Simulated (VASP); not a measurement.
Input of a VASP 6.6.1 run:

File INCAR:

```
ALGO = Normal
EDIFF = 1E-7
EDIFFG = -0.01
ENCUT = 500
GGA = PE
GGA_COMPAT = F
IBRION = 2
ISIF = 3
ISMEAR = 0
LASPH = T
LCHARG = F
LMAXMIX = 6
LREAL = F
LWAVE = F
NELM = 200
NELMIN = 4
NSW = 100
PREC = Accurate
SIGMA = 0.1
```

KPOINTS

```
k-points
0
Gamma
  14 14 14
```

File POSCAR:

```
TmH3
1.0
    3.2486254820      0.0000000000      0.0000000000
    0.0000000000      3.2486254820      0.0000000000
    0.0000000000      0.0000000000      3.2486254820
Tm H
1 3
Direct
    0.0000000000      0.0000000000      0.0000000000
    0.5000000000      0.5000000000      0.0000000000
    0.5000000000      0.0000000000      0.5000000000
    0.0000000000      0.5000000000      0.5000000000
```

Potentials or basis: VASP PAW PBE potentials, release 64 (Tm_3, H), 4f in core.

Run with:

```console
$ cat potpaw_PBE.64/Tm_3/POTCAR potpaw_PBE.64/H/POTCAR > POTCAR
$ mpirun -np 1 vasp_std > vasp.out
```

Question: What does it give for the band gap on the k mesh?

Answer: Zero (bands 6 and 7 overlap by 0.75 eV).

Final structure:
```
CELL_PARAMETERS angstrom
3.24863 0.00000 0.00000
0.00000 3.24863 0.00000
0.00000 0.00000 3.24863
ATOMIC_POSITIONS crystal
Tm 0.00000 0.00000 0.00000
H 0.50000 0.50000 0.00000
H 0.50000 0.00000 0.50000
H 0.00000 0.50000 0.50000
```

Caveat: the relaxation stopped at its first step, so nothing moved; spin-orbit coupling is left out, which moves the levels of the heavy elements; the 4f electrons are frozen in the core, so they carry no moment and show no levels. Spin polarisation is off, so any magnetic state and its effect on volume and gap are missing.

Timing: the PBE cell relaxation behind this (4 atoms in its input) took 46 s on one MPI rank of Intel Xeon 8259CL. The host was shared with other jobs, which can slow a run.
